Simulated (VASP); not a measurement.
## PbS: single point with r2SCAN50

The system is PbS.

```xyz
4
Lattice="2.0800 -5.9913 0.0000 2.0800 5.9913 0.0000 0.0000 0.0000 4.2793" Properties=species:S:1:pos:R:3 pbc="T T T"
Pb    2.0800    4.4268    1.0698
Pb    2.0800   -4.4268    3.2095
S     2.0800    1.7399    1.0698
S     2.0800   -1.7399    3.2095
```

```json
{"Program": "VASP 6.6.1", "Task": "single point", "Functional": "r2SCAN50", "Potentials or basis": "VASP PAW PBE potentials, release 64 (Pb_d, S)", "Cutoff": "520 eV", "k mesh": "4 × 4 × 3", "Occupations": "fermi-dirac, width 0.05 eV", "Spin": "no spin polarisation", "Dipole correction": "no", "Grid for exact exchange (PRECFOCK)": "Normal", "Further INCAR settings": "ALGO = Normal; EDIFF = 1e-06; NBANDS = 28", "Share of exact exchange": "0.5"}
```

```yaml
Pressure: -1.8 GPa
Largest_force: 0.317 eV/Å
Band_gap_on_the_k_mesh: 3.76 eV (least direct gap 4.09 eV)
```

Forces on the atoms (eV/Å):
```
Pb   0.000 -0.317  0.000
Pb   0.000  0.317  0.000
S    0.000  0.285  0.000
S    0.000 -0.285  0.000
```

Stress tensor (GPa, compression positive):
```
-1.63  0.00  0.00
 0.00 -2.48  0.00
 0.00  0.00 -1.39
```

Levels at points of the mesh, in eV from the valence-band top:
```tsv
k point	band 18	band 19	band 20	band 21	band 22	band 23
(0.00, 0.00, 0.00)	-2.25	-2.05	-0.75	7.66	7.91	8.22
(0.50, 0.00, 0.00)	-1.68	-0.39	-0.39	4.52	4.58	5.04
(0.50, 0.50, 0.00)	-2.40	-1.85	-0.65	3.76	7.74	7.74
```

It took 52 min on 2 MPI ranks on AMD EPYC 7R13 Processor (Zen 3) (shared host), peak memory 0.32 GiB a rank.

Caveat: the k points lie up to 0.49 Å⁻¹ apart; the PAW data sets were made with another functional, which shifts forces and pressure a little; spin-orbit coupling is left out, which moves the levels of the heavy elements. A k mesh can miss the band edges.
